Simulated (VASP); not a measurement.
The system is SiC.

```
Si C
1.0
     0.00000    2.17900    2.17900
     2.17900    0.00000    2.17900
     2.17900    2.17900    0.00000
Si C
1 1
Direct
  0.00000 0.00000 0.00000
  0.75000 0.75000 0.75000
```

Base run:

```yaml
Program: VASP 6.6.1
Functional: BLYP
Potentials_or_basis: VASP PAW PBE potentials, release 64 (Si, C)
Cutoff: 600 eV
k_mesh: 6 × 6 × 6
Occupations: fermi-dirac, width 0.05 eV
Spin: no spin polarisation
```

Its results: band gap on the k mesh 1.70 eV (least direct gap 4.83 eV); pressure 8.3 GPa.

Question: After a change of settings the same cell gave: band gap on the k mesh 2.23 eV (least direct gap 5.73 eV); pressure -1.8 GPa. Which change was it?
A. functional from BLYP to PBEsol
B. functional from BLYP to PBE
C. functional from BLYP to r2SCAN; cutoff from 600 eV to 660 eV
D. functional from BLYP to HSE06; cutoff from 600 eV to 520 eV

Answer: D.

Caveats: the PAW data sets were made with another functional, which shifts forces and pressure a little; the cell stands under pressure (at least some runs).

Cost: 8 timed runs behind this (inputs of 2 atoms) took 3.2 s to 3.1 min of wall time each (median 5.2 s), on one MPI rank of Intel Xeon Platinum 8488C (Sapphire Rapids). For example: PBE single point, 5.2 s; HSE06 single point, 3.1 min. The times give a sense of scale, and aren't a controlled comparison. The hosts were shared with other jobs.
